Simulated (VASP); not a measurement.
# Si (P6_3/mmc) in VASP: single point with r2SCAN

Aim: the single point of Si with r2SCAN.

Program: VASP 6.6.1. These are calculated values, not measurements. Logs are shortened: lines on timing, memory, paths and dates and some standing lists are left out, and cuts for length are marked.

**1. The cell of the first run**

It takes space group P6_3/mmc (No. 194, hexagonal). The conventional cell has a = 3.825 Å, b = 3.825 Å, c = 6.325 Å, α = 90.00°, β = 90.00°, γ = 120.00°. Si (site symmetry 3m) has 4 Si at 2.35 to 2.37 Å within 3.1 Å.

This isn't the form of Si at room conditions, which is diamond.

**2. Single point, r2SCAN**

POSCAR reads:

```
Si
1.0
    3.8245911245      0.0000000000      0.0000000000
   -1.9122955623      3.3121930729      0.0000000000
    0.0000000000      0.0000000000      6.3253721289
Si
4
Direct
    0.3333333333      0.6666666667      0.0000226482
    0.6666666667      0.3333333333      0.5000226482
    0.3333333333      0.6666666667      0.3739773518
    0.6666666667      0.3333333333      0.8739773518
```

INCAR.step1 reads:

```
  PREC = Accurate
  ENCUT = 550
  ISMEAR = 0
  SIGMA = 0.01
  LREAL = F
  LASPH = T
  NELM = 120
  NBANDS = 16
  GGA = PE
  ALGO = Normal
  EDIFF = 1E-5
  LWAVE = T
  LCHARG = F
  GGA_COMPAT = F
```

INCAR.step2 reads:

```
  PREC = Accurate
  ENCUT = 550
  EDIFF = 1E-6
  ISMEAR = 0
  SIGMA = 0.01
  LREAL = F
  LASPH = T
  NELM = 120
  ALGO = Normal
  ISIF = 2
  LWAVE = F
  LCHARG = F
  METAGGA = R2SCAN
  LMIXTAU = T
  NBANDS = 16
  ISTART = 1
  GGA_COMPAT = F
```

KPOINTS reads:

```
regular mesh
0
Gamma
  12 12 6
```

Potentials or basis: VASP PAW PBE potentials, release 64 (Si).

On the command line:

```sh
$ cat potpaw_PBE.64/Si/POTCAR > POTCAR
$ cp INCAR.step1 INCAR
$ mpirun -np 1 vasp_std > vasp.out
$ cp INCAR.step2 INCAR
$ mpirun -np 1 vasp_std > vasp.out
```

OUTCAR:

```text
PREC = Accurate
   ENCUT = 550
   EDIFF = 1E-6
   ISMEAR = 0
   LREAL = F
   LASPH = T
   NELM = 120
   ISIF = 2
   METAGGA = R2SCAN
   ISTART = 1

 ion  position               nearest neighbor table
   1  0.333  0.667  0.000-   4 2.35   4 2.35   4 2.35   3 2.37
   2  0.667  0.333  0.500-   3 2.35   3 2.35   3 2.35   4 2.37
   3  0.333  0.667  0.374-   2 2.35   2 2.35   2 2.35   1 2.37
   4  0.667  0.333  0.874-   1 2.35   1 2.35   1 2.35   2 2.37

  LATTYP: Found a hexagonal cell.
 ALAT       =     3.8245911245
 C/A-ratio  =     1.6538688511

  Lattice vectors:

 A1 = (   3.8245911245,   0.0000000000,   0.0000000000)
 A2 = (  -1.9122955623,   3.3121930729,   0.0000000000)
 A3 = (   0.0000000000,   0.0000000000,   6.3253721289)

Analysis of symmetry for initial positions (statically):
=====================================================================
 Subroutine PRICEL returns:
 Original cell was already a primitive cell.

 Routine SETGRP: Setting up the symmetry group for a
 hexagonal supercell.

 Subroutine GETGRP returns: Found 24 space group operations
 (whereof  6 operations were pure point group operations)
 out of a pool of 24 trial point group operations.

The static configuration has the point symmetry C_3v.
 The point group associated with its full space group is D_6h.

Analysis of symmetry for dynamics (positions and initial velocities):
=====================================================================
 Subroutine PRICEL returns:
 Original cell was already a primitive cell.

 Routine SETGRP: Setting up the symmetry group for a
 hexagonal supercell.

 Subroutine GETGRP returns: Found 24 space group operations
 (whereof  6 operations were pure point group operations)
 out of a pool of 24 trial point group operations.

The dynamic configuration has the point symmetry C_3v.
 The point group associated with its full space group is D_6h.

 Subroutine INISYM returns: Found 24 space group operations
 (whereof  6 operations are pure point group operations),
 and found     1 'primitive' translations

----------------------------------------------------------------------------------------

                                     Primitive cell

  volume of cell :      80.1284

  direct lattice vectors                    reciprocal lattice vectors
     3.824591124  0.000000000  0.000000000     0.261465858  0.150957384  0.000000000
[... 92 lines left out ...]
   EDIFFG = 0.1E-04   stopping-criterion for IOM
   NSW    =      0    number of steps for IOM
   IBRION =     -1    ionic relax: 0-MD 1-quasi-New 2-CG
   NFREE  =      0    steps in history (QN), initial steepest desc. (CG)
   ISIF   =      2    stress and relaxation
   ISYM   =      2    0-nonsym 1-usesym 2-fastsym
   POTIM  = 0.5000    time-step for ionic-motion
   TEBEG  =    0.0;   TEEND  =   0.0 temperature during run
   PSTRESS=    0.0 pullay stress
   NELECT =      16.0000    total number of electrons
   NUPDOWN=      -1.0000    fix difference up-down
   EMIN   =  10.00;   EMAX   =-10.00  energy-range for DOS
   EFERMI =   0.00;   METHOD = LEGACY
   ISMEAR =     0;   SIGMA  =   0.01  broadening in eV -4-tet -1-fermi 0-gaus
   EFERMI_NEDOS =   21; number of points for ismear=-14 and -15
   IALGO  =     38    algorithm
   IMIX   =      4    mixing-type and parameters
     AMIX     =   0.40;   BMIX     =  1.00
     AMIX_MAG =   1.60;   BMIX_MAG =  1.00
  volume/ion in A,a.u.               =      20.03       135.18
  Fermi-wavevector in a.u.,A,eV,Ry     =   0.956869  1.808221 12.457476  0.915599
  Thomas-Fermi vector in A             =   2.085836
   LORBIT       =      0    0 simple, 1 ext, 2 COOP (PROOUT), +10 PAW based schemes
   METAGGA = R2SCAN    functional components
   LHFCALC =     F    Hartree Fock is set to
   AEXX    =    0.0000 exact exchange contribution
   IVDW    =     0    specifies the selected vdW correction
   LEPSILON=     F    determine dielectric tensor
   LRPA    =     F    only Hartree local field effects (RPA)
 non-spin polarized calculation
 Gauss-broadening in eV      SIGMA  =   0.01
  energy-cutoff  :      550.00
  volume of cell :       80.13
 maximum number of plane-waves:      2382
 NGX is ok and might be reduce to    30

 number of electron      16.0000000 magnetization

 Free energy of the ion-electron system (eV)
  ---------------------------------------------------
  ext. energy  EPLUGINS =         0.00000000
  ---------------------------------------------------
  free energy    TOTEN  =       -35.04790450 eV

  energy without entropy =      -35.04790450  energy(sigma->0) =      -35.04790450

 E-fermi :   6.1010     XC(G=0):  -9.8489

 val. band max:        6.0043414992   @ k =   0.0000   0.0000   0.0000
 cond. band min:       6.6121101624   @ k =   0.5000   0.0000   0.0000
 fundamental gap:      0.6077686632
 Fermi energy:         6.1009605018

 k-point     1 :       0.0000    0.0000    0.0000
  band No.  band energies     occupation
      1      -6.8040      2.00000
      2      -4.3937      2.00000
      3      -1.5490      2.00000
      4       4.3888      2.00000
      5       4.3888      2.00000
      6       5.6275      2.00000
[... 433 lines left out ...]
      3      -1.3262      2.00000
      4       1.0805      2.00000
      5       1.1975      2.00000
      6       3.1313      2.00000
[... 8 lines left out ...]
     15      13.6085      0.00000
     16      13.7573      0.00000

 [... further k-points ...]

------------------------ aborting loop because EDIFF is reached ----------------------------------------

  FORCE on cell =-STRESS in cart. coord.  units (eV):
  Direction    XX          YY          ZZ          XY          YZ          ZX
  --------------------------------------------------------------------------------------
  -------------------------------------------------------------------------------------
  Total        0.1837042      0.1837042      0.2385884     -0.0000000     -0.0000000      0.0000000
  in kB        3.6731852      3.6731852      4.7706011     -0.0000000     -0.0000000      0.0000000
  external PRESSURE =       4.0389905 kB  Pullay stress =       0.0000000 kB

 VOLUME and BASIS-vectors are now :
 -----------------------------------------------------------------------------
  energy-cutoff  :      550.00
  volume of cell :       80.13
      direct lattice vectors                 reciprocal lattice vectors
     3.824591124  0.000000000  0.000000000     0.261465858  0.150957384  0.000000000
    -1.912295562  3.312193073  0.000000000     0.000000000  0.301914767  0.000000000
     0.000000000  0.000000000  6.325372129     0.000000000  0.000000000  0.158093465

 POSITION                                       TOTAL-FORCE (eV/Angst)
 -----------------------------------------------------------------------------------
     -0.00000      2.20813      0.00014         0.000000      0.000000      0.003481
      1.91230      1.10406      3.16283        -0.000000     -0.000000      0.003481
     -0.00000      2.20813      2.36555         0.000000      0.000000     -0.003481
      1.91230      1.10406      5.52823        -0.000000     -0.000000     -0.003481
 -----------------------------------------------------------------------------------
    total drift:                               -0.000000      0.000000      0.000400

  FREE ENERGIE OF THE ION-ELECTRON SYSTEM (eV)
  ---------------------------------------------------
  free  energy   TOTEN  =       -35.0479044970 eV

  energy  without entropy=      -35.0479044970  energy(sigma->0) =      -35.04790450
```

Wall time 5.7 min (1 thread of Intel Xeon (Emerald Rapids), shared host); peak memory 0.24 GiB.

Results:

| Quantity | Value |
| --- | --- |
| Free energy | -35.0479 eV |
| Pressure | 0.4 GPa |
| Largest force | 0.003 eV/Å |
| Band gap on the k mesh | 0.61 eV (least direct gap 1.39 eV) |

Forces on the atoms (eV/Å):
```
Si   0.000  0.000  0.003
Si   0.000  0.000  0.003
Si   0.000  0.000 -0.003
Si   0.000  0.000 -0.003
```

Levels at points of the mesh, in eV from the valence-band top:
| k point | band 5 | band 6 | band 7 | band 8 | band 9 | band 10 | band 11 | band 12 |
| --- | --- | --- | --- | --- | --- | --- | --- | --- |
| (0.00, 0.00, 0.00) | -1.62 | -0.38 | 0.00 | 0.00 | 1.39 | 2.17 | 2.17 | 2.57 |
| (0.50, 0.00, 0.00) | -4.89 | -3.24 | -3.12 | -1.53 | 0.61 | 2.66 | 3.23 | 3.34 |
| (0.00, 0.00, 0.50) | -0.99 | -0.99 | -0.99 | -0.99 | 2.17 | 2.17 | 3.20 | 3.20 |
| (0.50, 0.00, 0.50) | -2.59 | -2.59 | -2.57 | -2.57 | 1.15 | 1.15 | 1.89 | 1.89 |

Caveat: the PAW data sets were made with another functional, which shifts forces and pressure a little.
